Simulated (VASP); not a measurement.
# B (R-3m) in VASP: single point with PBE0

Aim: the single point of B with PBE0.

Program: VASP 6.6.1. These are calculated values, not measurements. Logs are shortened: lines on timing, memory, paths and dates and some standing lists are left out, and cuts for length are marked.

### Step 1. The cell of the first run

The structure is trigonal, space group R-3m (No. 166). The conventional cell has a = 4.899 Å, b = 4.899 Å, c = 12.545 Å, α = 90.00°, β = 90.00°, γ = 120.00°. Within 2.2 Å of B (site symmetry m) lie 6 B at 1.67 to 1.80 Å. B (site symmetry m) has 7 B at 1.78 to 2.01 Å within 2.4 Å.

### Step 2. Single point, PBE0

Contents of POSCAR:

```
B
1.0
    2.4496223847      1.4142901432      4.1815503290
   -2.4496223847      1.4142901432      4.1815503290
    0.0000000000     -2.8285802864      4.1815503291
B
12
Direct
    0.0102495146      0.6540908586      0.0102495146
    0.0102495146      0.0102495146      0.6540908586
    0.6540908586      0.0102495146      0.0102495146
    0.9897504854      0.3459091414      0.9897504854
    0.3459091414      0.9897504854      0.9897504854
    0.9897504854      0.9897504854      0.3459091414
    0.2210103349      0.6306550509      0.2210103349
    0.2210103349      0.2210103349      0.6306550509
    0.6306550509      0.2210103349      0.2210103349
    0.7789896651      0.3693449491      0.7789896651
    0.3693449491      0.7789896651      0.7789896651
    0.7789896651      0.7789896651      0.3693449491
```

Contents of INCAR.step1:

```
SYSTEM = B
  PREC = Accurate
  ENCUT = 520
  EDIFF = 1E-5
  ISMEAR = -1
  SIGMA = 0.1
  LREAL = .FALSE.
  LASPH = .TRUE.
  NELM = 80
  ALGO = Normal
  ISIF = 2
  LWAVE = .TRUE.
  GGA = PE
  NBANDS = 30
```

Contents of INCAR.step2:

```
SYSTEM = B
  PREC = Accurate
  ENCUT = 520
  EDIFF = 1E-7
  ISMEAR = -1
  SIGMA = 0.1
  LREAL = .FALSE.
  LASPH = .TRUE.
  NELM = 80
  ALGO = Normal
  ISIF = 2
  LWAVE = .FALSE.
  LCHARG = .TRUE.
  GGA = PE
  LHFCALC = .TRUE.
  AEXX = 0.25
  PRECFOCK = Fast
  LELF = .TRUE.
  LVHAR = .TRUE.
  ISTART = 1
  NBANDS = 30
```

Contents of KPOINTS:

```
Automatic mesh
0
G
  3 3 3
  0 0 0
```

Potentials or basis: VASP PAW PBE potentials, release 64 (B).

Launch:

```
> cat potpaw_PBE.64/B/POTCAR > POTCAR
> cp INCAR.step1 INCAR
> mpirun -np 1 vasp_std > vasp.out
> cp INCAR.step2 INCAR
> mpirun -np 1 vasp_std > vasp.out
```

OUTCAR:

```text
SYSTEM = B
   PREC = Accurate
   ENCUT = 520
   EDIFF = 1E-7
   ISMEAR = -1
   LREAL = .FALSE.
   LASPH = .TRUE.
   NELM = 80
   ISIF = 2
   GGA = PE
   LHFCALC = .TRUE.
   AEXX = 0.25
   PRECFOCK = Fast
   ISTART = 1

 ion  position               nearest neighbor table
   1  0.010  0.654  0.010-   4 1.67   2 1.74   3 1.74   7 1.79  11 1.80  12 1.80
   2  0.010  0.010  0.654-   6 1.67   3 1.74   1 1.74   8 1.79  10 1.80  11 1.80
   3  0.654  0.010  0.010-   5 1.67   2 1.74   1 1.74   9 1.79  10 1.80  12 1.80
   4  0.990  0.346  0.990-   1 1.67   6 1.74   5 1.74  10 1.79   9 1.80   8 1.80
   5  0.346  0.990  0.990-   3 1.67   6 1.74   4 1.74  11 1.79   7 1.80   8 1.80
   6  0.990  0.990  0.346-   2 1.67   4 1.74   5 1.74  12 1.79   9 1.80   7 1.80
   7  0.221  0.631  0.221-  12 1.78  11 1.78   1 1.79   5 1.80   6 1.80   8 2.01   9 2.01
   8  0.221  0.221  0.631-  10 1.78  11 1.78   2 1.79   4 1.80   5 1.80   7 2.01   9 2.01
   9  0.631  0.221  0.221-  12 1.78  10 1.78   3 1.79   4 1.80   6 1.80   8 2.01   7 2.01
  10  0.779  0.369  0.779-   8 1.78   9 1.78   4 1.79   3 1.80   2 1.80  12 2.01  11 2.01
  11  0.369  0.779  0.779-   8 1.78   7 1.78   5 1.79   1 1.80   2 1.80  12 2.01  10 2.01
  12  0.779  0.779  0.369-   7 1.78   9 1.78   6 1.79   3 1.80   1 1.80  10 2.01  11 2.01

  LATTYP: Found a trigonal (rhomboedric) cell.
 ALAT       =     5.0483888114
 COS(alpha) =     0.5291065078

  Lattice vectors:

 A1 = (   2.4496223847,   1.4142901432,   4.1815503290)
 A2 = (  -2.4496223847,   1.4142901432,   4.1815503290)
 A3 = (   0.0000000000,  -2.8285802864,   4.1815503291)

Analysis of symmetry for initial positions (statically):
=====================================================================
 Subroutine PRICEL returns:
 Original cell was already a primitive cell.

 Routine SETGRP: Setting up the symmetry group for a
 trigonal (rhombohedral) supercell.

 Subroutine GETGRP returns: Found 12 space group operations
 (whereof 12 operations were pure point group operations)
 out of a pool of 12 trial point group operations.

The static configuration has the point symmetry D_3d.

Analysis of symmetry for dynamics (positions and initial velocities):
=====================================================================
 Subroutine PRICEL returns:
 Original cell was already a primitive cell.

 Routine SETGRP: Setting up the symmetry group for a
 trigonal (rhombohedral) supercell.

 Subroutine GETGRP returns: Found 12 space group operations
 (whereof 12 operations were pure point group operations)
 out of a pool of 12 trial point group operations.

The dynamic configuration has the point symmetry D_3d.

 Subroutine INISYM returns: Found 12 space group operations
 (whereof 12 operations are pure point group operations),
 and found     1 'primitive' translations

----------------------------------------------------------------------------------------

                                     Primitive cell

  volume of cell :      86.9213

  direct lattice vectors                    reciprocal lattice vectors
     2.449622385  1.414290143  4.181550329     0.204113092  0.117844749  0.079715251
    -2.449622385  1.414290143  4.181550329    -0.204113092  0.117844749  0.079715251
     0.000000000 -2.828580286  4.181550329     0.000000000 -0.235689498  0.079715251

  length of vectors
     5.048388811  5.048388811  5.048388811     0.248805266  0.248805266  0.248805266

  position of ions in fractional coordinates (direct lattice)
     0.010249515  0.654090859  0.010249515
     0.010249515  0.010249515  0.654090859
     0.654090859  0.010249515  0.010249515
     0.989750485  0.345909141  0.989750485
     0.345909141  0.989750485  0.989750485
     0.989750485  0.989750485  0.345909141
     0.221010335  0.630655051  0.221010335
     0.221010335  0.221010335  0.630655051
     0.630655051  0.221010335  0.221010335
     0.778989665  0.369344949  0.778989665
     0.369344949  0.778989665  0.778989665
     0.778989665  0.778989665  0.369344949

  ion indices of the primitive-cell ions
   primitive index   ion index
                 1           1
                 2           2
                 3           3
                 4           4
                 5           5
                 6           6
                 7           7
                 8           8
                 9           9
                10          10
                11          11
                12          12

----------------------------------------------------------------------------------------

 KPOINTS: Automatic mesh

Automatic generation of k-mesh.
 Grid dimensions read from file:
 generate k-points for:    3    3    3

 Generating k-lattice:

  Cartesian coordinates                     Fractional coordinates (reciprocal lattice)
     0.068037697  0.039281583  0.026571750     0.333333333 -0.000000000  0.000000000
    -0.068037697  0.039281583  0.026571750    -0.000000000  0.333333333  0.000000000
     0.000000000 -0.078563166  0.026571750     0.000000000  0.000000000  0.333333333

  Length of vectors
     0.082935089  0.082935089  0.082935089

  Shift w.r.t. Gamma in fractional coordinates (k-lattice)
     0.000000000  0.000000000  0.000000000

 Subroutine IBZKPT returns following result:
 ===========================================

 Found      6 irreducible k-points:

 Following reciprocal coordinates:
            Coordinates               Weight
  0.000000  0.000000  0.000000      1.000000
  0.333333 -0.000000  0.000000      6.000000
  0.333333  0.333333  0.000000      6.000000
 -0.333333  0.333333  0.000000      6.000000
  0.333333  0.333333  0.333333      2.000000
 -0.333333  0.333333  0.333333      6.000000
   k-points           NKPTS =      6   k-points in BZ     NKDIM =     27   number of bands    NBANDS=     30
   number of dos      NEDOS =    301   number of ions     NIONS =     12
   total plane-waves  NPLWV =  64000
   dimension x,y,z NGX =    40 NGY =   40 NGZ =   40
   dimension x,y,z NGXF=    80 NGYF=   80 NGZF=   80
   ions per type =              12
   NGX,Y,Z   is equivalent  to a cutoff of  13.17, 13.17, 13.17 a.u.
   NGXF,Y,Z  is equivalent  to a cutoff of  26.34, 26.34, 26.34 a.u.
 SYSTEM =  B
   PREC   = accura    normal or accurate (medium, high low for compatibility)
   ISTART =      1    job   : 0-new  1-cont  2-samecut
   ICHARG =      0    charge: 1-file 2-atom 10-const
   ISPIN  =      1    spin polarized calculation?
   LNONCOLLINEAR =      F non collinear calculations
   LSORBIT =      F    spin-orbit coupling
   LASPH  =      T    aspherical Exc in radial PAW
   ENCUT  =  520.0 eV  38.22 Ry    6.18 a.u.   9.39  9.39  9.39*2*pi/ulx,y,z
   NELM   =     80;   NELMIN=  2; NELMDL=  0     # of ELM steps
   EDIFF  = 0.1E-06   stopping-criterion for ELM
   LREAL  =      F    real-space projection
   EDIFFG = 0.1E-05   stopping-criterion for IOM
   NSW    =      0    number of steps for IOM
   IBRION =     -1    ionic relax: 0-MD 1-quasi-New 2-CG
   NFREE  =      0    steps in history (QN), initial steepest desc. (CG)
   ISIF   =      2    stress and relaxation
   ISYM   =      3    0-nonsym 1-usesym 2-fastsym
   POTIM  = 0.5000    time-step for ionic-motion
   TEBEG  =    0.0;   TEEND  =   0.0 temperature during run
   PSTRESS=    0.0 pullay stress
   NELECT =      36.0000    total number of electrons
   NUPDOWN=      -1.0000    fix difference up-down
   EMIN   =  10.00;   EMAX   =-10.00  energy-range for DOS
   EFERMI =   0.00;   METHOD = LEGACY
   ISMEAR =    -1;   SIGMA  =   0.10  broadening in eV -4-tet -1-fermi 0-gaus
   EFERMI_NEDOS =   21; number of points for ismear=-14 and -15
   IALGO  =     38    algorithm
   IMIX   =      1    mixing-type and parameters
     AMIX     =   0.40;   BMIX     =  1.00
     AMIX_MAG =   1.60;   BMIX_MAG =  1.00
  volume/ion in A,a.u.               =       7.24        48.88
  Fermi-wavevector in a.u.,A,eV,Ry     =   1.220301  2.306034 20.260901  1.489134
  Thomas-Fermi vector in A             =   2.355523
   LORBIT       =      0    0 simple, 1 ext, 2 COOP (PROOUT), +10 PAW based schemes
   GGA     = PE    functional components
   LHFCALC =     T    Hartree Fock is set to
   PRECFOCK=fast      Normal, Fast or Accurate (Low or Medium for compatibility)
   ENCUT4O =  -1.0   cutoff for four orbital integrals eV
   NKREDX  =     1    reduce k-point grid by
   NKREDY  =     1    reduce k-point grid by
   NKREDZ  =     1    reduce k-point grid by
   AEXX    =    0.2500 exact exchange contribution
   HFSCREEN=    0.0000 screening length (either q_TF or 0.3 A-1)
   HFSCREENC=   0.0000 screening length for correlation (either q_TF or 0.3 A-1)
   ENCUTFOCK=  -1.0 apply spherical cutoff to Coloumb kernel
   IVDW    =     0    specifies the selected vdW correction
   LEPSILON=     F    determine dielectric tensor
   LRPA    =     F    only Hartree local field effects (RPA)
 non-spin polarized calculation
  energy-cutoff  :      520.00
  volume of cell :       86.92
 maximum number of plane-waves:      2356
 NGX is ok and might be reduce to    40

 number of electron      36.0000000 magnetization

 Free energy of the ion-electron system (eV)
  ---------------------------------------------------
  ext. energy  EPLUGINS =         0.00000000
  ---------------------------------------------------
  free energy    TOTEN  =       -93.33132566 eV

  energy without entropy =      -93.33132541  energy(sigma->0) =      -93.33132554

 E-fermi :   6.5423     XC(G=0):  -9.0989

 val. band max:        5.0953728804   @ k =   0.3333   0.3333   0.3333
 cond. band min:       7.9654517314   @ k =   0.0000   0.0000   0.0000
 fundamental gap:      2.8700788510
 Fermi energy:         6.5422570407

 k-point     1 :       0.0000    0.0000    0.0000
  band No.  band energies     occupation
      1     -12.8803      2.00000
      2      -6.5787      2.00000
      3      -6.2846      2.00000
      4      -6.2846      2.00000
      5      -4.9942      2.00000
      6      -4.3201      2.00000
[... 22 lines left out ...]
     29      17.1026      0.00000
     30      17.5306      0.00000

 k-point     2 :       0.3333   -0.0000    0.0000
  band No.  band energies     occupation
      1     -12.2469      2.00000
      2      -9.0084      2.00000
      3      -6.8805      2.00000
      4      -6.8360      2.00000
      5      -5.3094      2.00000
      6      -4.2192      2.00000
[... 22 lines left out ...]
     29      15.4908      0.00000
     30      16.1640      0.00000

 k-point     3 :       0.3333    0.3333    0.0000
  band No.  band energies     occupation
      1     -12.0873      2.00000
      2      -8.7656      2.00000
      3      -7.4999      2.00000
      4      -7.3358      2.00000
      5      -5.8474      2.00000
      6      -4.6779      2.00000
[... 22 lines left out ...]
     29      16.0735      0.00000
     30      16.6054      0.00000

 k-point     4 :      -0.3333    0.3333    0.0000
  band No.  band energies     occupation
      1     -11.6250      2.00000
      2      -9.1005      2.00000
      3      -8.9742      2.00000
      4      -7.3183      2.00000
      5      -4.6727      2.00000
      6      -3.0399      2.00000
[... 22 lines left out ...]
     29      16.1564      0.00000
     30      16.3438      0.00000

 k-point     5 :       0.3333    0.3333    0.3333
  band No.  band energies     occupation
      1     -12.4432      2.00000
      2      -8.5920      2.00000
      3      -6.4500      2.00000
      4      -6.4500      2.00000
      5      -5.5489      2.00000
      6      -4.4579      2.00000
[... 22 lines left out ...]
     29      16.1248      0.00000
     30      17.3000      0.00000

 k-point     6 :      -0.3333    0.3333    0.3333
  band No.  band energies     occupation
      1     -11.8075      2.00000
      2      -9.0650      2.00000
      3      -8.4402      2.00000
      4      -7.1951      2.00000
      5      -5.6563      2.00000
      6      -2.9798      2.00000
[... 22 lines left out ...]
     29      16.2306      0.00000
     30      17.0878      0.00000

------------------------ aborting loop because EDIFF is reached ----------------------------------------

  FORCE on cell =-STRESS in cart. coord.  units (eV):
  Direction    XX          YY          ZZ          XY          YZ          ZX
  --------------------------------------------------------------------------------------
  -------------------------------------------------------------------------------------
  Total       -1.7998868     -1.7998868     -1.9952938     -0.0000000      0.0000000      0.0000000
  in kB      -33.1764210    -33.1764210    -36.7782619     -0.0000000      0.0000000      0.0000000
  external PRESSURE =     -34.3770346 kB  Pullay stress =       0.0000000 kB

 VOLUME and BASIS-vectors are now :
 -----------------------------------------------------------------------------
  energy-cutoff  :      520.00
  volume of cell :       86.92
      direct lattice vectors                 reciprocal lattice vectors
     2.449622385  1.414290143  4.181550329     0.204113092  0.117844749  0.079715251
    -2.449622385  1.414290143  4.181550329    -0.204113092  0.117844749  0.079715251
     0.000000000 -2.828580286  4.181550329     0.000000000 -0.235689498  0.079715251

 POSITION                                       TOTAL-FORCE (eV/Angst)
 -----------------------------------------------------------------------------------
     -1.57717      0.91058      2.82083        -0.020983      0.012114      0.061498
      0.00000     -1.82116      2.82083         0.000000     -0.024229      0.061498
      1.57717      0.91058      2.82083         0.020983      0.012114      0.061498
      1.57717     -0.91058      9.72382         0.020983     -0.012114     -0.061498
     -1.57717     -0.91058      9.72382        -0.020983     -0.012114     -0.061498
      0.00000      1.82116      9.72382         0.000000      0.024229     -0.061498
     -1.00347      0.57936      4.48545        -0.170039      0.098172     -0.017543
      0.00000     -1.15871      4.48545         0.000000     -0.196345     -0.017543
      1.00347      0.57936      4.48545         0.170039      0.098172     -0.017543
      1.00347     -0.57936      8.05920         0.170039     -0.098172      0.017543
     -1.00347     -0.57936      8.05920        -0.170039     -0.098172      0.017543
      0.00000      1.15871      8.05920         0.000000      0.196345      0.017543
 -----------------------------------------------------------------------------------
    total drift:                               -0.000000     -0.000000      0.000000

  FREE ENERGIE OF THE ION-ELECTRON SYSTEM (eV)
  ---------------------------------------------------
  free  energy   TOTEN  =       -93.3313256615 eV

  energy  without entropy=      -93.3313254101  energy(sigma->0) =      -93.33132554
```

Run time: 7.5 min. Hardware: 1 thread of Intel Xeon Platinum 8488C (Sapphire Rapids), shared host; peak memory 0.22 GiB.

Results:

* Free energy: -93.3313 eV
* Pressure: -3.4 GPa
* Largest force: 0.197 eV/Å
* Band gap on the k mesh: 2.87 eV (least direct gap 3.16 eV)

Forces in eV/Å, atoms in the order of the input:
```
B   -0.021  0.012  0.061
B    0.000 -0.024  0.061
B    0.021  0.012  0.061
B    0.021 -0.012 -0.061
B   -0.021 -0.012 -0.061
B    0.000  0.024 -0.061
B   -0.170  0.098 -0.018
B    0.000 -0.196 -0.018
B    0.170  0.098 -0.018
B    0.170 -0.098  0.018
B   -0.170 -0.098  0.018
B    0.000  0.196  0.018
```

Caveat: the k points lie up to 0.52 Å⁻¹ apart; the PAW data sets were made with another functional, which shifts forces and pressure a little. A k mesh can miss the band edges.
